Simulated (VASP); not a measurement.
# PaCl2 (Fm-3m) in VASP: notebook

PaCl2 is run at these levels: PBE; tasks: single point.

All numbers are computed with VASP 6.6.1; they aren't measurements. Logs are shortened: lines on timing, memory, paths and dates and some standing lists are left out, and cuts for length are marked.

### 1 The cell of the first run

Symmetry: Fm-3m, No. 225, cubic system. Conventional cell: a = 7.109 Å, b = 7.109 Å, c = 7.109 Å, α = 90.00°, β = 90.00°, γ = 90.00°. Within 4.1 Å of Pa (site symmetry m-3m) lie 8 Cl at 3.08 Å. Cl (site symmetry -43m) has 4 Pa at 3.08 Å and 6 Cl at 3.55 Å within 4.1 Å.

### 2 Single point, PBE, collinear spin

Contents of INCAR:

```
SYSTEM = PaCl2
ALGO = Normal
EDIFF = 1E-6
ENCUT = 520
GGA = PE
ISIF = 2
ISMEAR = 0
ISPIN = 2
LASPH = .TRUE.
LCHARG = .FALSE.
LMAXMIX = 6
LORBIT = 11
LREAL = .FALSE.
LWAVE = .FALSE.
MAGMOM = 2 0 0
NBANDS = 24
NELM = 150
PREC = Accurate
SIGMA = 0.05
```

Contents of KPOINTS:

```
k-points
0
G
  10 10 10
  0 0 0
```

Contents of POSCAR:

```
PaCl2
1.0
    0.0000000000      3.5547214833      3.5547214833
    3.5547214833      0.0000000000      3.5547214833
    3.5547214833      3.5547214833      0.0000000000
Pa Cl
1 2
Direct
    0.0000000000      0.0000000000      0.0000000000
    0.2500000000      0.2500000000      0.2500000000
    0.7500000000      0.7500000000      0.7500000000
```

Potentials or basis: VASP PAW PBE potentials, release 64 (Pa, Cl).

Started as:

```
cat potpaw_PBE.64/Pa/POTCAR potpaw_PBE.64/Cl/POTCAR > POTCAR
mpirun -np 1 vasp_std > vasp.out
```

OUTCAR:

```text
SYSTEM = PaCl2
   EDIFF = 1E-6
   ENCUT = 520
   GGA = PE
   ISIF = 2
   ISMEAR = 0
   ISPIN = 2
   LASPH = .TRUE.
   LORBIT = 11
   LREAL = .FALSE.
   NELM = 150
   PREC = Accurate

 ion  position               nearest neighbor table
   1  0.000  0.000  0.000-   3 3.08   3 3.08   3 3.08   2 3.08   3 3.08   2 3.08   2 3.08   2 3.08

   2  0.250  0.250  0.250-   1 3.08   1 3.08   1 3.08   1 3.08
   3  0.750  0.750  0.750-   1 3.08   1 3.08   1 3.08   1 3.08

  LATTYP: Found a face centered cubic cell.
 ALAT       =     7.1094429666

  Lattice vectors:

 A1 = (   0.0000000000,   3.5547214833,   3.5547214833)
 A2 = (   3.5547214833,   0.0000000000,   3.5547214833)
 A3 = (   3.5547214833,   3.5547214833,   0.0000000000)

Analysis of symmetry for initial positions (statically):
=====================================================================
 Subroutine PRICEL returns:
 Original cell was already a primitive cell.

 Routine SETGRP: Setting up the symmetry group for a
 face centered cubic supercell.

 Subroutine GETGRP returns: Found 48 space group operations
 (whereof 48 operations were pure point group operations)
 out of a pool of 48 trial point group operations.

The static configuration has the point symmetry O_h .

Analysis of symmetry for dynamics (positions and initial velocities):
=====================================================================
 Subroutine PRICEL returns:
 Original cell was already a primitive cell.

 Routine SETGRP: Setting up the symmetry group for a
 face centered cubic supercell.

 Subroutine GETGRP returns: Found 48 space group operations
 (whereof 48 operations were pure point group operations)
 out of a pool of 48 trial point group operations.

The dynamic configuration has the point symmetry O_h .

Analysis of structural, dynamic, and magnetic symmetry:
=====================================================================
 Subroutine PRICEL returns:
 Original cell was already a primitive cell.

 Routine SETGRP: Setting up the symmetry group for a
 face centered cubic supercell.

 Subroutine GETGRP returns: Found 48 space group operations
 (whereof 48 operations were pure point group operations)
 out of a pool of 48 trial point group operations.

The overall configuration has the point symmetry O_h .

 Subroutine INISYM returns: Found 48 space group operations
 (whereof 48 operations are pure point group operations),
 and found     1 'primitive' translations

----------------------------------------------------------------------------------------

                                     Primitive cell

  volume of cell :      89.8352

  direct lattice vectors                    reciprocal lattice vectors
     0.000000000  3.554721483  3.554721483    -0.140657996  0.140657996  0.140657996
     3.554721483  0.000000000  3.554721483     0.140657996 -0.140657996  0.140657996
     3.554721483  3.554721483  0.000000000     0.140657996  0.140657996 -0.140657996

  length of vectors
     5.027135332  5.027135332  5.027135332     0.243626795  0.243626795  0.243626795

  position of ions in fractional coordinates (direct lattice)
     0.000000000  0.000000000  0.000000000
     0.250000000  0.250000000  0.250000000
     0.750000000  0.750000000  0.750000000

  ion indices of the primitive-cell ions
   primitive index   ion index
                 1           1
                 2           2
                 3           3

----------------------------------------------------------------------------------------

 KPOINTS: k-points

Automatic generation of k-mesh.
 Grid dimensions read from file:
 generate k-points for:   10   10   10

 Generating k-lattice:

  Cartesian coordinates                     Fractional coordinates (reciprocal lattice)
    -0.014065800  0.014065800  0.014065800     0.100000000  0.000000000  0.000000000
     0.014065800 -0.014065800  0.014065800     0.000000000  0.100000000  0.000000000
     0.014065800  0.014065800 -0.014065800     0.000000000  0.000000000  0.100000000

  Length of vectors
     0.024362680  0.024362680  0.024362680

  Shift w.r.t. Gamma in fractional coordinates (k-lattice)
     0.000000000  0.000000000  0.000000000

 Subroutine IBZKPT returns following result:
 ===========================================

 Found     47 irreducible k-points:

 Following reciprocal coordinates:
            Coordinates               Weight
  0.000000  0.000000  0.000000      1.000000
  0.100000  0.000000  0.000000      8.000000
  0.200000  0.000000  0.000000      8.000000
  0.300000  0.000000  0.000000      8.000000
  0.400000  0.000000  0.000000      8.000000
  0.500000  0.000000  0.000000      4.000000
[... 16 lines left out ...]
  0.300000  0.300000  0.000000      6.000000
  0.400000  0.300000  0.000000     24.000000
 [... further k-points ...]
   k-points           NKPTS =     47   k-points in BZ     NKDIM =     47   number of bands    NBANDS=     24
   number of dos      NEDOS =    301   number of ions     NIONS =      3
   total plane-waves  NPLWV =  64000
   dimension x,y,z NGX =    40 NGY =   40 NGZ =   40
   dimension x,y,z NGXF=    80 NGYF=   80 NGZF=   80
   ions per type =               1   2
   NGX,Y,Z   is equivalent  to a cutoff of  13.23, 13.23, 13.23 a.u.
   NGXF,Y,Z  is equivalent  to a cutoff of  26.46, 26.46, 26.46 a.u.
 SYSTEM =  PaCl2
   PREC   = accura    normal or accurate (medium, high low for compatibility)
   ISTART =      0    job   : 0-new  1-cont  2-samecut
   ICHARG =      2    charge: 1-file 2-atom 10-const
   ISPIN  =      2    spin polarized calculation?
   LNONCOLLINEAR =      F non collinear calculations
   LSORBIT =      F    spin-orbit coupling
   LASPH  =      T    aspherical Exc in radial PAW
   ENCUT  =  520.0 eV  38.22 Ry    6.18 a.u.   9.35  9.35  9.35*2*pi/ulx,y,z
   NELM   =    150;   NELMIN=  2; NELMDL= -5     # of ELM steps
   EDIFF  = 0.1E-05   stopping-criterion for ELM
   LREAL  =      F    real-space projection
   EDIFFG = 0.1E-04   stopping-criterion for IOM
   NSW    =      0    number of steps for IOM
   IBRION =     -1    ionic relax: 0-MD 1-quasi-New 2-CG
   NFREE  =      0    steps in history (QN), initial steepest desc. (CG)
   ISIF   =      2    stress and relaxation
   ISYM   =      2    0-nonsym 1-usesym 2-fastsym
   POTIM  = 0.5000    time-step for ionic-motion
   TEBEG  =    0.0;   TEEND  =   0.0 temperature during run
   PSTRESS=    0.0 pullay stress
   NELECT =      27.0000    total number of electrons
   NUPDOWN=      -1.0000    fix difference up-down
   EMIN   =  10.00;   EMAX   =-10.00  energy-range for DOS
[... 5 lines left out ...]
     AMIX     =   0.40;   BMIX     =  1.00
     AMIX_MAG =   1.60;   BMIX_MAG =  1.00
  volume/ion in A,a.u.               =      29.95       202.08
  Fermi-wavevector in a.u.,A,eV,Ry     =   1.096597  2.072268 16.361355  1.202526
  Thomas-Fermi vector in A             =   2.232942
   LORBIT       =     11    0 simple, 1 ext, 2 COOP (PROOUT), +10 PAW based schemes
   GGA     = PE    functional components
   LHFCALC =     F    Hartree Fock is set to
   AEXX    =    0.0000 exact exchange contribution
   IVDW    =     0    specifies the selected vdW correction
   LEPSILON=     F    determine dielectric tensor
   LRPA    =     F    only Hartree local field effects (RPA)
 spin polarized calculation
 Gauss-broadening in eV      SIGMA  =   0.05
  energy-cutoff  :      520.00
  volume of cell :       89.84
 maximum number of plane-waves:      2450
 NGX is ok and might be reduce to    40
   NGX = 19   NGY = 19   NGZ = 19

 number of electron      26.9999995 magnetization       2.9966738

 Free energy of the ion-electron system (eV)
  ---------------------------------------------------
  ext. energy  EPLUGINS =         0.00000000
  ---------------------------------------------------
  free energy    TOTEN  =       -15.72581010 eV

  energy without entropy =      -15.71034961  energy(sigma->0) =      -15.71807986

 E-fermi :   6.7902     XC(G=0):  -8.9217

 val. band max:        6.7900388986   @ k =  -0.2000   0.3000   0.1000
 cond. band min:       6.7914107899   @ k =  -0.3000   0.3000   0.0000
 fundamental gap:      0.0013718913
 Fermi energy:         6.7901685903

 spin component 1

 k-point     1 :       0.0000    0.0000    0.0000
  band No.  band energies     occupation
      1     -36.2927      1.00000
      2     -13.0411      1.00000
      3     -13.0411      1.00000
      4     -13.0411      1.00000
      5     -11.5490      1.00000
      6     -10.7991      1.00000
[... 16 lines left out ...]
     23      10.2278      0.00000
     24      10.2278      0.00000
[... 598 lines left out ...]
      2     -13.4751      1.00000
      3     -13.1071      1.00000
      4     -13.0836      1.00000
      5     -11.0001      1.00000
      6     -10.7490      1.00000
[... 16 lines left out ...]
     23       8.5217      0.00000
     24       8.8689      0.00000

 [... further k-points ...]

 spin component 2

 k-point     1 :       0.0000    0.0000    0.0000
  band No.  band energies     occupation
      1     -35.0807      1.00000
      2     -12.0027      1.00000
      3     -12.0027      1.00000
      4     -12.0027      1.00000
      5     -11.5040      1.00000
      6     -10.7892      1.00000
[... 16 lines left out ...]
     23      10.9324      0.00000
     24      10.9324      0.00000
[... 598 lines left out ...]
      2     -12.6876      1.00000
      3     -12.0981      1.00000
      4     -12.0503      1.00000
      5     -10.9553      1.00000
      6     -10.4674      1.00000
[... 16 lines left out ...]
     23       9.2361      0.00000
     24       9.6075      0.00000

 [... further k-points ...]

------------------------ aborting loop because EDIFF is reached ----------------------------------------

  FORCE on cell =-STRESS in cart. coord.  units (eV):
  Direction    XX          YY          ZZ          XY          YZ          ZX
  --------------------------------------------------------------------------------------
  -------------------------------------------------------------------------------------
  Total       -3.1576435     -3.1576435     -3.1576435      0.0000000     -0.0000000      0.0000000
  in kB      -56.3153699    -56.3153699    -56.3153699      0.0000000     -0.0000000      0.0000000
  external PRESSURE =     -56.3153699 kB  Pullay stress =       0.0000000 kB

 VOLUME and BASIS-vectors are now :
 -----------------------------------------------------------------------------
  energy-cutoff  :      520.00
  volume of cell :       89.84
      direct lattice vectors                 reciprocal lattice vectors
     0.000000000  3.554721483  3.554721483    -0.140657996  0.140657996  0.140657996
     3.554721483  0.000000000  3.554721483     0.140657996 -0.140657996  0.140657996
     3.554721483  3.554721483  0.000000000     0.140657996  0.140657996 -0.140657996

 POSITION                                       TOTAL-FORCE (eV/Angst)
 -----------------------------------------------------------------------------------
      0.00000      0.00000      0.00000        -0.000000     -0.000000      0.000000
      1.77736      1.77736      1.77736        -0.000000      0.000000      0.000000
      5.33208      5.33208      5.33208         0.000000     -0.000000     -0.000000
 -----------------------------------------------------------------------------------
    total drift:                               -0.000000     -0.000000      0.000000

  FREE ENERGIE OF THE ION-ELECTRON SYSTEM (eV)
  ---------------------------------------------------
  free  energy   TOTEN  =       -15.7258101005 eV

  energy  without entropy=      -15.7103496143  energy(sigma->0) =      -15.71807986

 total charge

# of ion       s       p       d       f       tot
--------------------------------------------------
    1        2.071   5.748   0.615   1.958  10.392
    2        1.594   3.514   0.000   0.000   5.108
    3        1.594   3.514   0.000   0.000   5.108
--------------------------------------------------
tot          5.258  12.776   0.615   1.958  20.608

 magnetization (x)

# of ion       s       p       d       f       tot
--------------------------------------------------
    1        0.039   0.024   0.357   1.862   2.282
    2        0.001  -0.024   0.000   0.000  -0.023
    3        0.001  -0.024   0.000   0.000  -0.023
--------------------------------------------------
tot          0.041  -0.024   0.357   1.862   2.237
```

Wall time 9.6 min (1 thread of AMD EPYC 7R13, shared host); peak memory 0.37 GiB.

What came out:

```yaml
Free_energy: -15.7258 eV
Pressure: -5.6 GPa
Band_gap_on_the_k_mesh: zero (filled and empty bands overlap)
Net_moment: 3.00 μB per cell
Site_moments: Pa +2.28; Cl -0.02 μB
Valence_electrons_inside_the_program's_atomic_spheres: Pa 10.39; Cl 5.11
```

Levels at points of the mesh, in eV from the Fermi level:
Spin up:
| k point | band 12 | band 13 | band 14 | band 15 | band 16 | band 17 | band 18 | band 19 |
| --- | --- | --- | --- | --- | --- | --- | --- | --- |
| (0.00, 0.00, 0.00) | -5.53 | -0.83 | -0.38 | -0.38 | 0.08 | 0.08 | 0.08 | 0.55 |
| (0.50, 0.00, 0.00) | -6.08 | -0.14 | -0.06 | -0.06 | 0.09 | 0.17 | 0.17 | 0.49 |
| (0.50, 0.50, 0.00) | -5.36 | -0.82 | -0.35 | 0.03 | 0.03 | 0.31 | 0.31 | 0.38 |
Spin down:
```
           k point  band 9  band 10  band 11  band 12  band 13  band 14  band 15  band 16
(0.00, 0.00, 0.00)   -7.25    -5.45    -5.45    -5.45    -0.03     0.61     0.61     1.45
(0.50, 0.00, 0.00)   -6.56    -6.26    -5.98    -5.98     0.75     1.21     1.21     1.34
(0.50, 0.50, 0.00)   -6.62    -5.62    -5.62    -5.31     0.11     1.08     1.23     1.23
```

Caveat: the cell stands under tension; spin-orbit coupling is left out, which moves the levels of the heavy elements.

### 3 Single point, PBE, collinear spin (24.05 Å³/atom)

This run uses another cell than the first one, of 24.05 Å³/atom.

Contents of INCAR:

```
PREC = Accurate
ENCUT = 520
EDIFF = 1E-6
ISMEAR = 0
SIGMA = 0.05
LREAL = F
LASPH = T
NELM = 150
ALGO = Normal
ISIF = 2
LWAVE = F
LCHARG = F
ISPIN = 2
MAGMOM = 2 0 0
LORBIT = 11
LMAXMIX = 6
GGA = PE
NBANDS = 24
```

Contents of KPOINTS:

```
regular mesh
0
Gamma
  10 10 10
```

Contents of POSCAR:

```
PaCl2
1.0
    0.0000000000      3.3043697446      3.3043697446
    3.3043697446      0.0000000000      3.3043697446
    3.3043697446      3.3043697446      0.0000000000
Pa Cl
1 2
Direct
    0.0000000000      0.0000000000      0.0000000000
    0.2500000000      0.2500000000      0.2500000000
    0.7500000000      0.7500000000      0.7500000000
```

Potentials or basis: VASP PAW PBE potentials, release 64 (Pa, Cl).

Started as:

```
cat potpaw_PBE.64/Pa/POTCAR potpaw_PBE.64/Cl/POTCAR > POTCAR
mpirun -np 1 vasp_std > vasp.out
```

Run time: 15 min. Hardware: 1 thread of AMD EPYC 7R13, shared host; peak memory 0.31 GiB.

It converged, with:

```
Free energy                                           : -15.9530 eV
Pressure                                              : 4.0 GPa
Net moment                                            : 2.32 μB per cell
Site moments                                          : Pa +1.88; Cl -0.02 μB
Valence electrons inside the program's atomic spheres : Pa 10.60; Cl 5.14
```

Levels at points of the mesh, in eV from the Fermi level:
Spin up:
```tsv
k point	band 11	band 12	band 13	band 14	band 15	band 16	band 17	band 18	band 19	band 20
(0.00, 0.00, 0.00)	-5.84	-5.84	-0.63	-0.63	0.07	0.21	0.21	0.21	0.76	0.76
(0.50, 0.00, 0.00)	-6.49	-6.49	-0.45	-0.04	-0.04	0.22	0.22	0.22	0.65	0.65
(0.50, 0.50, 0.00)	-6.14	-5.69	-0.97	-0.56	0.02	0.02	0.41	0.43	0.43	1.05
```
Spin down:
| k point | band 10 | band 11 | band 12 | band 13 | band 14 | band 15 |
| --- | --- | --- | --- | --- | --- | --- |
| (0.00, 0.00, 0.00) | -5.74 | -5.74 | -5.74 | 0.09 | 0.09 | 0.66 |
| (0.50, 0.00, 0.00) | -6.78 | -6.36 | -6.36 | 0.25 | 0.96 | 0.96 |
| (0.50, 0.50, 0.00) | -6.04 | -6.04 | -5.62 | -0.30 | 0.50 | 0.92 |

Caveat: the cell stands under pressure; spin-orbit coupling is left out, which moves the levels of the heavy elements.
